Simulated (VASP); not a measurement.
# TmGa3Hg3As2N4 (Cm) in VASP: further runs

Runs on TmGa3Hg3As2N4. Level: PBE. Tasks: single point.

All numbers are computed with VASP 6.6.1; they aren't measurements. Logs are shortened: lines on timing, memory, paths and dates and some standing lists are left out, and cuts for length are marked.

## 1. The cell of the first run

Symmetry: Cm, No. 8, monoclinic system. Conventional cell: a = 5.730 Å, b = 3.311 Å, c = 23.080 Å, α = 90.00°, β = 92.19°, γ = 90.00°. Within 3.4 Å of Tm (site symmetry m) lie 6 N at 2.32 to 2.37 Å and 6 Ga at 3.15 to 3.28 Å and 6 Tm at 3.31 Å. Ga (site symmetry m) has 3 N at 2.22 Å and 1 Hg at 2.53 Å within 2.9 Å. Ga (site symmetry m) has 3 N at 2.15 to 2.33 Å and 2 Hg at 2.86 Å within 2.9 Å. Within 2.5 Å of Ga (site symmetry m) lie 4 N at 1.89 to 2.05 Å. Within 3.8 Å of Hg (site symmetry m) lie 6 As at 2.91 to 3.34 Å and 6 Hg at 3.31 Å. Within 3.0 Å of Hg (site symmetry m) lie 3 N at 2.26 Å and 1 Ga at 2.53 Å. Hg (site symmetry m) has 4 Ga at 2.86 to 3.81 Å and 3 As at 2.95 Å and 6 Hg at 3.31 Å and 1 N at 3.76 Å within 3.9 Å. As (site symmetry m) has 1 N at 1.92 Å within 2.6 Å.

## 2. Single point, PBE

INCAR reads:

```
PREC = Accurate
ENCUT = 600
EDIFF = 1E-6
ISMEAR = 0
SIGMA = 0.15
LREAL = False
LASPH = True
NELM = 200
ALGO = Normal
ISIF = 2
LWAVE = False
LCHARG = False
GGA = PE
NBANDS = 69
GGA_COMPAT = False
LMAXMIX = 6
```

KPOINTS reads:

```
regular mesh
0
Gamma
  4 4 1
```

POSCAR reads:

```
TmGa3Hg3As2N4
1.0
    2.8439979102     -1.6557417201     -0.3442234114
    2.8439979102      1.6557417201     -0.3442234114
   -2.0414575222      0.0000000000     23.4781189686
Tm Ga Hg As N
1 3 3 2 4
Direct
    0.6193334450      0.6193334450      0.5200048849
    0.3776823266      0.3776823266      0.6296418644
    0.8839241265      0.8839241265      0.4091966033
    0.2499860230      0.2499860230      0.8737516560
    0.7790479069      0.7790479069      0.1073110893
    0.4699649528      0.4699649528      0.7394979689
    0.3248223482      0.3248223482      0.3084696386
    0.0139815219      0.0139815219     -0.0111856965
    0.5766620544      0.5766620544      0.2110385941
    1.0035152331      1.0035152331      0.5805359804
    0.2377880977      0.2377880977      0.4623669064
    0.9433428286      0.9433428286      0.9053900167
    0.1806696152      0.1806696152      0.7917594635
```

Potentials or basis: VASP PAW PBE potentials, release 64 (Tm_3, Ga_d, Hg, As, N), 4f in core.

The run is started by

```bash
> cat potpaw_PBE.64/Tm_3/POTCAR potpaw_PBE.64/Ga_d/POTCAR potpaw_PBE.64/Hg/POTCAR potpaw_PBE.64/As/POTCAR potpaw_PBE.64/N/POTCAR > POTCAR
> mpirun -np 1 vasp_std > vasp.out
```

OUTCAR:

```text
PREC = Accurate
   ENCUT = 600
   EDIFF = 1E-6
   ISMEAR = 0
   LREAL = False
   LASPH = True
   NELM = 200
   ISIF = 2
   GGA = PE

 ion  position               nearest neighbor table
   1  0.619  0.619  0.520-  11 2.32  11 2.33  11 2.33  10 2.36  10 2.37  10 2.37   3 3.15   3 3.15
                             2 3.17   2 3.17   2 3.17   3 3.28
   2  0.378  0.378  0.630-  10 2.22  10 2.22  10 2.22   6 2.53   1 3.17   1 3.17   1 3.17
   3  0.884  0.884  0.409-  11 2.15  11 2.33  11 2.33   7 2.86   7 2.86   1 3.15   1 3.15   1 3.28

   4  0.250  0.250  0.874-  13 1.89  12 2.04  12 2.05  12 2.05
   5  0.779  0.779  0.107-   9 2.91   9 3.15   9 3.15   8 3.33   8 3.33   8 3.34
   6  0.470  0.470  0.739-  13 2.26  13 2.26  13 2.26   2 2.53
   7  0.325  0.325  0.308-   3 2.86   3 2.86   9 2.95   9 2.95   9 2.95
   8  0.014  0.014  0.989-  12 1.92   5 3.33   5 3.33   5 3.34
   9  0.577  0.577  0.211-   5 2.91   7 2.95   7 2.95   7 2.95   5 3.15   5 3.15
  10  0.004  0.004  0.581-   2 2.22   2 2.22   2 2.22   1 2.36   1 2.37   1 2.37
  11  0.238  0.238  0.462-   3 2.15   1 2.32   1 2.33   1 2.33   3 2.33   3 2.33
  12  0.943  0.943  0.905-   8 1.92   4 2.04   4 2.05   4 2.05
  13  0.181  0.181  0.792-   4 1.89   6 2.26   6 2.26   6 2.26

  Warning from LATTYP: Got some problem with cell dimensions!
  Tried to take original basis but could not verify dimensions!
  LATTYP: Found a base centered monoclinic cell.
 ALAT       =     5.7295074379
 B/A-ratio  =     0.5779700046
 C/A-ratio  =     4.0281938594
 COS(beta)  =    -0.0382049718

  Lattice vectors:

 A1 = (  -2.8439979102,   1.6557417201,   0.3442234114)
 A2 = (  -2.8439979102,  -1.6557417201,   0.3442234114)
 A3 = (   3.6465382982,   0.0000000000,  22.7896721458)

Analysis of symmetry for initial positions (statically):
=====================================================================
 Subroutine PRICEL returns:
 Original cell was already a primitive cell.

 Routine SETGRP: Setting up the symmetry group for a
 base centered monoclinic supercell.

 Subroutine GETGRP returns: Found  2 space group operations
 (whereof  2 operations were pure point group operations)
 out of a pool of  4 trial point group operations.

The static configuration has the point symmetry C_1h.

Analysis of symmetry for dynamics (positions and initial velocities):
=====================================================================
 Subroutine PRICEL returns:
 Original cell was already a primitive cell.

 Routine SETGRP: Setting up the symmetry group for a
 base centered monoclinic supercell.

 Subroutine GETGRP returns: Found  2 space group operations
 (whereof  2 operations were pure point group operations)
 out of a pool of  4 trial point group operations.

The dynamic configuration has the point symmetry C_1h.

 Subroutine INISYM returns: Found  2 space group operations
 (whereof  2 operations are pure point group operations),
 and found     1 'primitive' translations

----------------------------------------------------------------------------------------

                                     Primitive cell

  volume of cell :     218.7864

  direct lattice vectors                    reciprocal lattice vectors
     2.843997910 -1.655741720 -0.344223411     0.177678772 -0.301979466  0.015449435
     2.843997910  1.655741720 -0.344223411     0.177678772  0.301979466  0.015449435
    -2.041457522  0.000000000 23.478118969     0.005210059  0.000000000  0.043045872

  length of vectors
     3.308820713  3.308820713 23.566705733     0.350713600  0.350713600  0.043360026

  position of ions in fractional coordinates (direct lattice)
     0.619333445  0.619333445  0.520004885
     0.377682327  0.377682327  0.629641864
     0.883924126  0.883924126  0.409196603
     0.249986023  0.249986023  0.873751656
     0.779047907  0.779047907  0.107311089
     0.469964953  0.469964953  0.739497969
     0.324822348  0.324822348  0.308469639
     0.013981522  0.013981522  0.988814303
     0.576662054  0.576662054  0.211038594
     0.003515233  0.003515233  0.580535980
     0.237788098  0.237788098  0.462366906
     0.943342829  0.943342829  0.905390017
     0.180669615  0.180669615  0.791759464

  ion indices of the primitive-cell ions
   primitive index   ion index
                 1           1
                 2           2
                 3           3
                 4           4
                 5           5
                 6           6
                 7           7
                 8           8
                 9           9
                10          10
                11          11
                12          12
                13          13

----------------------------------------------------------------------------------------

 KPOINTS: regular mesh

Automatic generation of k-mesh.
 Grid dimensions read from file:
 generate k-points for:    4    4    1

 Generating k-lattice:

  Cartesian coordinates                     Fractional coordinates (reciprocal lattice)
     0.044419693 -0.075494866  0.003862359     0.250000000  0.000000000  0.000000000
     0.044419693  0.075494866  0.003862359     0.000000000  0.250000000  0.000000000
     0.005210059  0.000000000  0.043045872     0.000000000  0.000000000  1.000000000

  Length of vectors
     0.087678400  0.087678400  0.043360026

  Shift w.r.t. Gamma in fractional coordinates (k-lattice)
     0.000000000  0.000000000  0.000000000

 Subroutine IBZKPT returns following result:
 ===========================================

 Found      7 irreducible k-points:

 Following reciprocal coordinates:
            Coordinates               Weight
  0.000000  0.000000  0.000000      1.000000
  0.250000  0.000000  0.000000      4.000000
  0.500000  0.000000  0.000000      2.000000
  0.250000  0.250000  0.000000      2.000000
  0.500000  0.250000  0.000000      4.000000
 -0.250000  0.250000  0.000000      2.000000
  0.500000  0.500000  0.000000      1.000000
   k-points           NKPTS =      7   k-points in BZ     NKDIM =      7   number of bands    NBANDS=     69
   number of dos      NEDOS =    301   number of ions     NIONS =     13
   total plane-waves  NPLWV = 150528
   dimension x,y,z NGX =    28 NGY =   28 NGZ =  192
   dimension x,y,z NGXF=    56 NGYF=   56 NGZF=  384
   ions per type =               1   3   3   2   4
   NGX,Y,Z   is equivalent  to a cutoff of  14.07, 14.07, 13.54 a.u.
   NGXF,Y,Z  is equivalent  to a cutoff of  28.14, 28.14, 27.09 a.u.
 SYSTEM =  unknown system
   PREC   = accura    normal or accurate (medium, high low for compatibility)
   ISTART =      0    job   : 0-new  1-cont  2-samecut
   ICHARG =      2    charge: 1-file 2-atom 10-const
   ISPIN  =      1    spin polarized calculation?
   LNONCOLLINEAR =      F non collinear calculations
   LSORBIT =      F    spin-orbit coupling
   LASPH  =      T    aspherical Exc in radial PAW
   ENCUT  =  600.0 eV  44.10 Ry    6.64 a.u.   6.61  6.61 47.07*2*pi/ulx,y,z
   NELM   =    200;   NELMIN=  2; NELMDL= -5     # of ELM steps
   EDIFF  = 0.1E-05   stopping-criterion for ELM
   LREAL  =      F    real-space projection
   EDIFFG = 0.1E-04   stopping-criterion for IOM
   NSW    =      0    number of steps for IOM
   IBRION =     -1    ionic relax: 0-MD 1-quasi-New 2-CG
   NFREE  =      0    steps in history (QN), initial steepest desc. (CG)
   ISIF   =      2    stress and relaxation
   ISYM   =      2    0-nonsym 1-usesym 2-fastsym
   POTIM  = 0.5000    time-step for ionic-motion
   TEBEG  =    0.0;   TEEND  =   0.0 temperature during run
   PSTRESS=    0.0 pullay stress
   NELECT =     114.0000    total number of electrons
   NUPDOWN=      -1.0000    fix difference up-down
   EMIN   =  10.00;   EMAX   =-10.00  energy-range for DOS
   EFERMI =   0.00;   METHOD = LEGACY
   ISMEAR =     0;   SIGMA  =   0.15  broadening in eV -4-tet -1-fermi 0-gaus
   EFERMI_NEDOS =   21; number of points for ismear=-14 and -15
   IALGO  =     38    algorithm
   IMIX   =      4    mixing-type and parameters
     AMIX     =   0.40;   BMIX     =  1.00
     AMIX_MAG =   1.60;   BMIX_MAG =  1.00
  volume/ion in A,a.u.               =      16.83       113.57
  Fermi-wavevector in a.u.,A,eV,Ry     =   1.317356  2.489441 23.611899  1.735426
  Thomas-Fermi vector in A             =   2.447402
   LORBIT       =      0    0 simple, 1 ext, 2 COOP (PROOUT), +10 PAW based schemes
   GGA     = PE    functional components
   LHFCALC =     F    Hartree Fock is set to
   AEXX    =    0.0000 exact exchange contribution
   IVDW    =     0    specifies the selected vdW correction
   LEPSILON=     F    determine dielectric tensor
   LRPA    =     F    only Hartree local field effects (RPA)
 non-spin polarized calculation
 Gauss-broadening in eV      SIGMA  =   0.15
  energy-cutoff  :      600.00
  volume of cell :      218.79
 maximum number of plane-waves:      7383
 NGX is ok and might be reduce to    28
   NGX = 13   NGY = 13   NGZ = 95

 number of electron     114.0000001 magnetization

 Free energy of the ion-electron system (eV)
  ---------------------------------------------------
  ext. energy  EPLUGINS =         0.00000000
  ---------------------------------------------------
  free energy    TOTEN  =       -56.18506607 eV

  energy without entropy =      -56.11228353  energy(sigma->0) =      -56.14867480

 E-fermi :   4.4417     XC(G=0): -10.9129

 val. band max:        4.4347611350   @ k =   0.2500   0.0000   0.0000
 cond. band min:       4.4685851461   @ k =   0.2500   0.2500   0.0000
 fundamental gap:      0.0338240111
 Fermi energy:         4.4416687461

 k-point     1 :       0.0000    0.0000    0.0000
  band No.  band energies     occupation
      1     -21.1399      2.00000
      2     -20.4696      2.00000
      3     -20.4660      2.00000
      4     -12.1051      2.00000
      5     -11.5696      2.00000
      6     -10.9009      2.00000
[... 61 lines left out ...]
     68       9.1215      0.00000
     69      10.0489      0.00000
[... 430 lines left out ...]
     68       8.8789      0.00000
     69       9.4161      0.00000

------------------------ aborting loop because EDIFF is reached ----------------------------------------

  FORCE on cell =-STRESS in cart. coord.  units (eV):
  Direction    XX          YY          ZZ          XY          YZ          ZX
  --------------------------------------------------------------------------------------
  -------------------------------------------------------------------------------------
  Total        0.7693434      0.6950979      0.8079943      0.0000000      0.0000000     -0.0681479
  in kB        5.6339171      5.0902159      5.9169588      0.0000000      0.0000000     -0.4990484
  external PRESSURE =       5.5470306 kB  Pullay stress =       0.0000000 kB

 VOLUME and BASIS-vectors are now :
 -----------------------------------------------------------------------------
  energy-cutoff  :      600.00
  volume of cell :      218.79
      direct lattice vectors                 reciprocal lattice vectors
     2.843997910 -1.655741720 -0.344223411     0.177678772 -0.301979466  0.015449435
     2.843997910  1.655741720 -0.344223411     0.177678772  0.301979466  0.015449435
    -2.041457522  0.000000000 23.478118969     0.005210059  0.000000000  0.043045872

 POSITION                                       TOTAL-FORCE (eV/Angst)
 -----------------------------------------------------------------------------------
      2.46120      0.00000     11.78236         0.008553      0.000000      0.081489
      0.86287      0.00000     14.52279         0.010596      0.000000      0.065187
      4.19240      0.00000      8.99863        -0.011835      0.000000     -0.057820
     -0.36181      0.00000     20.34194        -0.015062      0.000000     -0.029026
      4.21215      0.00000      1.98313        -0.003561      0.000000     -0.024406
      1.16350      0.00000     17.03848        -0.013356      0.000000     -0.105487
      1.21786      0.00000      7.01866        -0.006100      0.000000     -0.004303
     -1.93910      0.00000     23.20587        -0.002932      0.000000      0.053086
      2.84923      0.00000      4.55779        -0.001580      0.000000      0.014514
     -1.16514      0.00000     13.62747        -0.008685      0.000000     -0.024443
      0.40864      0.00000     10.69180        -0.004015      0.000000     -0.084224
      3.51741      0.00000     20.60741         0.027882      0.000000     -0.004792
     -0.58870      0.00000     18.46464         0.020097      0.000000      0.120224
 -----------------------------------------------------------------------------------
    total drift:                                0.000006      0.000000     -0.000273

  FREE ENERGIE OF THE ION-ELECTRON SYSTEM (eV)
  ---------------------------------------------------
  free  energy   TOTEN  =       -56.1850660652 eV

  energy  without entropy=      -56.1122835326  energy(sigma->0) =      -56.14867480
```

Run time: 6.6 min. Hardware: 1 thread of Intel Xeon Platinum 8488C (Sapphire Rapids), shared host; peak memory 0.47 GiB.

What came out:

```yaml
Free_energy: -56.1851 eV
Pressure: 0.6 GPa
Largest_force: 0.122 eV/Å
Band_gap_on_the_k_mesh: zero (bands 57 and 58 overlap by 1.58 eV)
```

Forces on the atoms (eV/Å):
```
Tm   0.009  0.000  0.081
Ga   0.011  0.000  0.065
Ga  -0.012  0.000 -0.058
Ga  -0.015  0.000 -0.029
Hg  -0.004  0.000 -0.024
Hg  -0.013  0.000 -0.105
Hg  -0.006  0.000 -0.004
As  -0.003  0.000  0.053
As  -0.002  0.000  0.015
N   -0.009  0.000 -0.024
N   -0.004  0.000 -0.084
N    0.028  0.000 -0.005
N    0.020  0.000  0.120
```

Caveat: the k points lie up to 0.55 Å⁻¹ apart, too coarse for converged energies and pressures of a metal; spin-orbit coupling is left out, which moves the levels of the heavy elements; the 4f electrons are frozen in the core, so they carry no moment and show no levels; the run has no spin polarisation. With open d or f shells a metallic result of PBE can be an artefact of self-interaction; +U or a hybrid may open a gap.

(Part 1 of 2 ends here.)

The gap in the log of VASP goes by the Fermi energy; the results here count the filled bands.